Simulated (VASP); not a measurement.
# Pt (Fm-3m) in VASP: further runs

Runs on Pt. Level: PBE. Tasks: single point.

All numbers are computed with VASP 6.6.1; they aren't measurements. Logs are shortened: lines on timing, memory, paths and dates and some standing lists are left out, and cuts for length are marked.

**1. The cell of the first run**

It takes space group Fm-3m (No. 225, cubic). The conventional cell has a = 3.922 Å, b = 3.922 Å, c = 3.922 Å, α = 90.00°, β = 90.00°, γ = 90.00°. Pt (site symmetry m-3m) has 12 Pt at 2.77 Å within 3.7 Å.

**2. Single point, PBE**

File INCAR:

```
PREC = Accurate
ENCUT = 500
EDIFF = 1E-6
ISMEAR = 0
SIGMA = 0.1
LREAL = False
LASPH = True
NELM = 120
ALGO = Normal
ISIF = 2
LWAVE = False
LCHARG = True
GGA = PE
LELF = True
LVHAR = True
NBANDS = 11
GGA_COMPAT = False
```

File KPOINTS:

```
regular mesh
0
Gamma
  14 14 14
```

File POSCAR:

```
Pt
1.0
    0.0000000000      1.9609000000      1.9609000000
    1.9609000000      0.0000000000      1.9609000000
    1.9609000000      1.9609000000      0.0000000000
Pt
1
Direct
    0.0000000000      0.0000000000      0.0000000000
```

Potentials or basis: VASP PAW PBE potentials, release 64 (Pt).

On the command line:

```sh
$ cat potpaw_PBE.64/Pt/POTCAR > POTCAR
$ mpirun -np 1 vasp_std > vasp.out
```

OUTCAR:

```text
PREC = Accurate
   ENCUT = 500
   EDIFF = 1E-6
   ISMEAR = 0
   LREAL = False
   LASPH = True
   NELM = 120
   ISIF = 2
   GGA = PE

 ion  position               nearest neighbor table
   1  0.000  0.000  0.000-

  LATTYP: Found a face centered cubic cell.
 ALAT       =     3.9218000000

  Lattice vectors:

 A1 = (   0.0000000000,   1.9609000000,   1.9609000000)
 A2 = (   1.9609000000,   0.0000000000,   1.9609000000)
 A3 = (   1.9609000000,   1.9609000000,   0.0000000000)

Analysis of symmetry for initial positions (statically):
=====================================================================
 Subroutine PRICEL returns:
 Original cell was already a primitive cell.

 Routine SETGRP: Setting up the symmetry group for a
 face centered cubic supercell.

 Subroutine GETGRP returns: Found 48 space group operations
 (whereof 48 operations were pure point group operations)
 out of a pool of 48 trial point group operations.

The static configuration has the point symmetry O_h .

Analysis of symmetry for dynamics (positions and initial velocities):
=====================================================================
 Subroutine PRICEL returns:
 Original cell was already a primitive cell.

 Routine SETGRP: Setting up the symmetry group for a
 face centered cubic supercell.

 Subroutine GETGRP returns: Found 48 space group operations
 (whereof 48 operations were pure point group operations)
 out of a pool of 48 trial point group operations.

The dynamic configuration has the point symmetry O_h .

 Subroutine INISYM returns: Found 48 space group operations
 (whereof 48 operations are pure point group operations),
 and found     1 'primitive' translations

----------------------------------------------------------------------------------------

                                     Primitive cell

  volume of cell :      15.0798

  direct lattice vectors                    reciprocal lattice vectors
     0.000000000  1.960900000  1.960900000    -0.254984956  0.254984956  0.254984956
     1.960900000  0.000000000  1.960900000     0.254984956 -0.254984956  0.254984956
     1.960900000  1.960900000  0.000000000     0.254984956  0.254984956 -0.254984956

  length of vectors
     2.773131374  2.773131374  2.773131374     0.441646899  0.441646899  0.441646899

[... 81 lines left out ...]
   NSW    =      0    number of steps for IOM
   IBRION =     -1    ionic relax: 0-MD 1-quasi-New 2-CG
   NFREE  =      0    steps in history (QN), initial steepest desc. (CG)
   ISIF   =      2    stress and relaxation
   ISYM   =      2    0-nonsym 1-usesym 2-fastsym
   POTIM  = 0.5000    time-step for ionic-motion
   TEBEG  =    0.0;   TEEND  =   0.0 temperature during run
   PSTRESS=    0.0 pullay stress
   NELECT =      10.0000    total number of electrons
   NUPDOWN=      -1.0000    fix difference up-down
   EMIN   =  10.00;   EMAX   =-10.00  energy-range for DOS
   EFERMI =   0.00;   METHOD = LEGACY
   ISMEAR =     0;   SIGMA  =   0.10  broadening in eV -4-tet -1-fermi 0-gaus
   EFERMI_NEDOS =   21; number of points for ismear=-14 and -15
   IALGO  =     38    algorithm
   IMIX   =      4    mixing-type and parameters
     AMIX     =   0.40;   BMIX     =  1.00
     AMIX_MAG =   1.60;   BMIX_MAG =  1.00
  volume/ion in A,a.u.               =      15.08       101.76
  Fermi-wavevector in a.u.,A,eV,Ry     =   1.427609  2.697791 27.729605  2.038068
  Thomas-Fermi vector in A             =   2.547760
   LORBIT       =      0    0 simple, 1 ext, 2 COOP (PROOUT), +10 PAW based schemes
   GGA     = PE    functional components
   LHFCALC =     F    Hartree Fock is set to
   AEXX    =    0.0000 exact exchange contribution
   IVDW    =     0    specifies the selected vdW correction
   LEPSILON=     F    determine dielectric tensor
   LRPA    =     F    only Hartree local field effects (RPA)
 non-spin polarized calculation
 Gauss-broadening in eV      SIGMA  =   0.10
  energy-cutoff  :      500.00
  volume of cell :       15.08
 maximum number of plane-waves:       393
   NGX = 11   NGY = 11   NGZ = 11

 number of electron      10.0000001 magnetization

 Free energy of the ion-electron system (eV)
  ---------------------------------------------------
  ext. energy  EPLUGINS =         0.00000000
  ---------------------------------------------------
  free energy    TOTEN  =        -6.09427949 eV

  energy without entropy =       -6.08607368  energy(sigma->0) =       -6.09017658

 E-fermi :  11.2519     XC(G=0): -13.4911

 val. band max:       11.2396167455   @ k =   0.5000   0.3571   0.0714
 cond. band min:      11.2649505244   @ k =   0.4286   0.1429   0.0000
 fundamental gap:      0.0253337789
 Fermi energy:        11.2519465516

 k-point     1 :       0.0000    0.0000    0.0000
  band No.  band energies     occupation
      1       1.0491      2.00000
      2       7.4769      2.00000
      3       7.4769      2.00000
      4       7.4769      2.00000
      5       9.6342      2.00000
      6       9.6342      2.00000
      7      25.9047      0.00000
      8      30.8745      0.00000
      9      30.8745      0.00000
     10      30.8745      0.00000
     11      36.2199      0.00000
[... 309 lines left out ...]
 k-point    24 :       0.2857    0.1429    0.0000
  band No.  band energies     occupation
      1       3.5835      2.00000
      2       6.4096      2.00000
      3       7.8212      2.00000
      4       8.4025      2.00000
      5       9.5289      2.00000
      6      10.4034      2.00000
      7      25.5084      0.00000
      8      28.5998      0.00000
      9      30.1797      0.00000
     10      31.5307      0.00000
     11      35.5501      0.00000

 [... further k-points ...]

------------------------ aborting loop because EDIFF is reached ----------------------------------------

  FORCE on cell =-STRESS in cart. coord.  units (eV):
  Direction    XX          YY          ZZ          XY          YZ          ZX
  --------------------------------------------------------------------------------------
  -------------------------------------------------------------------------------------
  Total        0.8844280      0.8844280      0.8844280      0.0000000      0.0000000      0.0000000
  in kB       93.9672961     93.9672961     93.9672961      0.0000000      0.0000000      0.0000000
  external PRESSURE =      93.9672961 kB  Pullay stress =       0.0000000 kB

 VOLUME and BASIS-vectors are now :
 -----------------------------------------------------------------------------
  energy-cutoff  :      500.00
  volume of cell :       15.08
      direct lattice vectors                 reciprocal lattice vectors
     0.000000000  1.960900000  1.960900000    -0.254984956  0.254984956  0.254984956
     1.960900000  0.000000000  1.960900000     0.254984956 -0.254984956  0.254984956
     1.960900000  1.960900000  0.000000000     0.254984956  0.254984956 -0.254984956

 POSITION                                       TOTAL-FORCE (eV/Angst)
 -----------------------------------------------------------------------------------
      0.00000      0.00000      0.00000         0.000000      0.000000      0.000000
 -----------------------------------------------------------------------------------
    total drift:                                0.000000      0.000000     -0.000000

  FREE ENERGIE OF THE ION-ELECTRON SYSTEM (eV)
  ---------------------------------------------------
  free  energy   TOTEN  =        -6.0942794904 eV

  energy  without entropy=       -6.0860736789  energy(sigma->0) =       -6.09017658
```

stdout:

```text
POSCAR found type information on POSCAR Pt
 POSCAR found :  1 types and       1 ions
 scaLAPACK will be used
 LDA part: xc-table for (Slater+PW92), standard interpolation
 POSCAR, INCAR and KPOINTS ok, starting setup
 FFT: planning ... GRIDC
 FFT: planning ... GRID_SOFT
 FFT: planning ... GRID
 WAVECAR not read
 entering main loop
```

Wall time 25 s (1 thread of Intel Xeon 8481C, shared host); peak memory 0.14 GiB.

What came out:

| Quantity | Value |
| --- | --- |
| Free energy | -6.0943 eV |
| Pressure | 9.4 GPa |
| Band gap on the k mesh | zero (bands 5 and 6 overlap by 2.24 eV) |

Caveat: the cell stands under pressure; spin-orbit coupling is left out, which moves the levels of the heavy elements.

**3. Single point, PBE**

File INCAR:

```
  PREC = Accurate
  ENCUT = 500
  EDIFF = 1E-6
  ISMEAR = 0
  SIGMA = 0.1
  LREAL = False
  LASPH = True
  NELM = 120
  ALGO = Normal
  ISIF = 2
  LWAVE = False
  LCHARG = True
  GGA = PE
  LELF = True
  LVHAR = True
  NBANDS = 11
  GGA_COMPAT = False
```

File KPOINTS:

```
regular mesh
0
Gamma
  30 30 30
```

POSCAR is that of step 2.

Potentials or basis: VASP PAW PBE potentials, release 64 (Pt).

On the command line:

```sh
$ cat potpaw_PBE.64/Pt/POTCAR > POTCAR
$ mpirun -np 1 vasp_std > vasp.out
```

OUTCAR:

```text
PREC = Accurate
   ENCUT = 500
   EDIFF = 1E-6
   ISMEAR = 0
   LREAL = False
   LASPH = True
   NELM = 120
   ISIF = 2
   GGA = PE

 ion  position               nearest neighbor table
   1  0.000  0.000  0.000-

  LATTYP: Found a face centered cubic cell.
 ALAT       =     3.9218000000

  Lattice vectors:

 A1 = (   0.0000000000,   1.9609000000,   1.9609000000)
 A2 = (   1.9609000000,   0.0000000000,   1.9609000000)
 A3 = (   1.9609000000,   1.9609000000,   0.0000000000)

Analysis of symmetry for initial positions (statically):
=====================================================================
 Subroutine PRICEL returns:
 Original cell was already a primitive cell.

 Routine SETGRP: Setting up the symmetry group for a
 face centered cubic supercell.

 Subroutine GETGRP returns: Found 48 space group operations
 (whereof 48 operations were pure point group operations)
 out of a pool of 48 trial point group operations.

The static configuration has the point symmetry O_h .

Analysis of symmetry for dynamics (positions and initial velocities):
=====================================================================
 Subroutine PRICEL returns:
 Original cell was already a primitive cell.

 Routine SETGRP: Setting up the symmetry group for a
 face centered cubic supercell.

 Subroutine GETGRP returns: Found 48 space group operations
 (whereof 48 operations were pure point group operations)
 out of a pool of 48 trial point group operations.

The dynamic configuration has the point symmetry O_h .

 Subroutine INISYM returns: Found 48 space group operations
 (whereof 48 operations are pure point group operations),
 and found     1 'primitive' translations

----------------------------------------------------------------------------------------

                                     Primitive cell
[... 112 lines left out ...]
  Thomas-Fermi vector in A             =   2.547760
   LORBIT       =      0    0 simple, 1 ext, 2 COOP (PROOUT), +10 PAW based schemes
   GGA     = PE    functional components
   LHFCALC =     F    Hartree Fock is set to
   AEXX    =    0.0000 exact exchange contribution
   IVDW    =     0    specifies the selected vdW correction
   LEPSILON=     F    determine dielectric tensor
   LRPA    =     F    only Hartree local field effects (RPA)
 non-spin polarized calculation
 Gauss-broadening in eV      SIGMA  =   0.10
  energy-cutoff  :      500.00
  volume of cell :       15.08
 maximum number of plane-waves:       392
   NGX = 11   NGY = 11   NGZ = 11

 number of electron      10.0000001 magnetization

 Free energy of the ion-electron system (eV)
  ---------------------------------------------------
  ext. energy  EPLUGINS =         0.00000000
  ---------------------------------------------------
  free energy    TOTEN  =        -6.08764338 eV

  energy without entropy =       -6.07823129  energy(sigma->0) =       -6.08293734

 E-fermi :  11.2624     XC(G=0): -13.4911

 val. band max:       11.2622098603   @ k =  -0.3667   0.3667   0.1000
 cond. band min:      11.2630353803   @ k =  -0.4000   0.3667   0.1333
 fundamental gap:      0.0008255201
 Fermi energy:        11.2623690319

 k-point     1 :       0.0000    0.0000    0.0000
  band No.  band energies     occupation
      1       1.0492      2.00000
      2       7.4782      2.00000
      3       7.4782      2.00000
      4       7.4782      2.00000
      5       9.6344      2.00000
      6       9.6344      2.00000
      7      25.9056      0.00000
      8      30.8736      0.00000
      9      30.8736      0.00000
     10      30.8736      0.00000
     11      36.2184      0.00000
[... 309 lines left out ...]
 k-point    24 :       0.2667    0.0333    0.0000
  band No.  band energies     occupation
      1       3.1955      2.00000
      2       7.1003      2.00000
      3       7.8419      2.00000
      4       7.8777      2.00000
      5       9.6962      2.00000
      6      10.0244      2.00000
      7      24.4184      0.00000
      8      27.6616      0.00000
      9      33.0502      0.00000
     10      34.2694      0.00000
     11      34.8025      0.00000

 [... further k-points ...]

------------------------ aborting loop because EDIFF is reached ----------------------------------------

  FORCE on cell =-STRESS in cart. coord.  units (eV):
  Direction    XX          YY          ZZ          XY          YZ          ZX
  --------------------------------------------------------------------------------------
  -------------------------------------------------------------------------------------
  Total        0.8968196      0.8968196      0.8968196      0.0000000     -0.0000000      0.0000000
  in kB       95.2838581     95.2838581     95.2838581      0.0000000     -0.0000000      0.0000000
  external PRESSURE =      95.2838581 kB  Pullay stress =       0.0000000 kB

 VOLUME and BASIS-vectors are now :
 -----------------------------------------------------------------------------
  energy-cutoff  :      500.00
  volume of cell :       15.08
      direct lattice vectors                 reciprocal lattice vectors
     0.000000000  1.960900000  1.960900000    -0.254984956  0.254984956  0.254984956
     1.960900000  0.000000000  1.960900000     0.254984956 -0.254984956  0.254984956
     1.960900000  1.960900000  0.000000000     0.254984956  0.254984956 -0.254984956

 POSITION                                       TOTAL-FORCE (eV/Angst)
 -----------------------------------------------------------------------------------
      0.00000      0.00000      0.00000        -0.000000      0.000000      0.000000
 -----------------------------------------------------------------------------------
    total drift:                                0.000000      0.000000      0.000000

  FREE ENERGIE OF THE ION-ELECTRON SYSTEM (eV)
  ---------------------------------------------------
  free  energy   TOTEN  =        -6.0876433769 eV

  energy  without entropy=       -6.0782312935  energy(sigma->0) =       -6.08293734
```

OSZICAR:

```text
N       E                     dE             d eps       ncg     rms          rms(c)
DAV:   1     0.388718657183E+02    0.38872E+02   -0.52171E+03 16904   0.817E+02
DAV:   2    -0.587686716530E+01   -0.44749E+02   -0.42978E+02 18887   0.174E+02
DAV:   3    -0.646177513243E+01   -0.58491E+00   -0.58073E+00 19343   0.190E+01
DAV:   4    -0.646405726459E+01   -0.22821E-02   -0.22820E-02 19071   0.140E+00
DAV:   5    -0.646407547818E+01   -0.18214E-04   -0.18215E-04 19416   0.115E-01    0.129E+01
DAV:   6    -0.612993389385E+01    0.33414E+00   -0.75529E-01 17780   0.693E+00    0.685E+00
DAV:   7    -0.609114974433E+01    0.38784E-01   -0.14341E-01 19100   0.294E+00    0.253E+00
DAV:   8    -0.608782276666E+01    0.33270E-02   -0.59408E-03 18059   0.667E-01    0.546E-01
DAV:   9    -0.608764001866E+01    0.18275E-03   -0.12834E-04 18683   0.101E-01    0.441E-02
DAV:  10    -0.608764348666E+01   -0.34680E-05   -0.38564E-06 20569   0.151E-02    0.395E-03
DAV:  11    -0.608764337694E+01    0.10972E-06   -0.34609E-08 10003   0.173E-03
   1 F= -.60876434E+01 E0= -.60829373E+01  d E =-.941208E-02
```

stdout:

```text
POSCAR found type information on POSCAR Pt
 POSCAR found :  1 types and       1 ions
 scaLAPACK will be used
 LDA part: xc-table for (Slater+PW92), standard interpolation
 POSCAR, INCAR and KPOINTS ok, starting setup
 FFT: planning ... GRIDC
 FFT: planning ... GRID_SOFT
 FFT: planning ... GRID
 WAVECAR not read
 entering main loop
```

It took 54 s on 1 thread of Intel Xeon 8481C, shared host; peak memory 0.23 GiB.

Results:

```yaml
Free_energy: -6.0876 eV
Pressure: 9.5 GPa
Band_gap_on_the_k_mesh: zero (bands 5 and 6 overlap by 2.24 eV)
```

Caveat: the cell stands under pressure; spin-orbit coupling is left out, which moves the levels of the heavy elements.

The gap in the log of VASP goes by the Fermi energy; the results here count the filled bands.